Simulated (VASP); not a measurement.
Runs of VASP 6.6.1 on GaN. The structure is that of space group Cm (No. 8), or close to it. The cells are those of the table. 

```tsv
cell	gap on the mesh (eV)	pressure (GPa)	largest force (eV/Å)
a = 3.180, b = 3.180, c = 11.500 Å, angles 67.7, 67.7, 60.0°, 8 atoms	1.85	-3.8	(a)
a = 3.180, b = 3.180, c = 11.306 Å, angles 69.4, 69.4, 60.0°, 8 atoms	1.60	(d)	1.26
a = 3.180, b = 3.180, c = 10.342 Å, angles 87.8, 87.8, 60.0°, 8 atoms	(c)	-3.9	0.82
a = 3.180, b = 3.180, c = 10.373 Å, angles 85.6, 85.6, 60.0°, 8 atoms	1.40	-4.3	(b)
a = 3.180, b = 3.180, c = 10.820 Å, angles 75.1, 75.1, 60.0°, 8 atoms	1.34	-4.8	0.64
a = 3.180, b = 3.180, c = 11.127 Å, angles 71.2, 71.2, 60.0°, 8 atoms	1.39	-4.9	0.96
```

Alike in all rows: task single point; level LDA; potentials or basis VASP PAW LDA potentials, release 64 (Ga_d, N); no spin polarisation; k mesh 10 × 10 × 3; cutoff (eV) 520; smearing gaussian 0.05 eV.

Task: Estimate the missing entries.

Result: (a) 0.69; (b) 1.65; (c) 1.77; (d) -4.6.

Caveats: forces of over 1 eV/Å act on the atoms, so gaps and moduli don't describe the material at rest (some runs).

A k mesh can miss the band edges, and the runs leave out spin-orbit coupling on Ga.

Cost: 6 timed runs behind this (LDA single point; inputs of 8 atoms) needed 5.6 to 13 min of wall time each (median 8.8 min), on one MPI rank of various AMD EPYC and Intel Xeon processors. Launch command: `mpirun -np 1 vasp_std > vasp.out`. The hosts were shared with other jobs, which can slow a run.
